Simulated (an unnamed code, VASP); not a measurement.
**Bi: VASP and the unnamed code over several settings**

```xyz
2
Lattice="3.4886 -3.1326 0.0000 3.4886 3.1326 0.0000 -1.2602 0.0000 3.1136" Properties=species:S:1:pos:R:3 pbc="T T T"
Bi    4.1738    0.0000    2.6695
Bi    1.5432    0.0000    0.4440
```

Single points on this cell with VASP 6.6.1 and the unnamed code. Each row is one pair of runs. Alike in all rows: spin: off; k mesh: 3 × 3 × 5; smearing: fermi-dirac, width 0.05 eV; VASP's potentials, cutoff: VASP PAW PBE potentials, release 64 (Bi_d), 520 eV.

| level | unnamed code's potentials, cutoff | gap on the k mesh at the Fermi level (eV), VASP | gap on the k mesh at the Fermi level (eV), the unnamed code | pressure (GPa), VASP | pressure (GPa), the unnamed code | rms of the force components (eV/Å), VASP | rms of the force components (eV/Å), the unnamed code |
| --- | --- | --- | --- | --- | --- | --- | --- |
| PBEsol-based global hybrid | unnamed-code PAW, 420 eV | none | none | -3.9 | -3.7 | 0.242 | 0.252 |
| r2SCANh | unnamed-code PAW, 500 eV | none | none | -1.6 | -1.5 | 0.251 | 0.255 |
| B3LYP | unnamed-code PAW, 420 eV | none | none | 1.4 | 1.4 | 0.233 | 0.243 |

Pressure (GPa): the two programs differ by at most 0.18; rms of the force components (eV/Å): the two programs differ by at most 0.0098.

A gap of «none» marks a metal or a gap that the smearing closes.

The k mesh is coarse, so the values compare programs but aren't converged. Neither program's run includes spin-orbit coupling.

The hosts were shared, and the unnamed code was a development build.
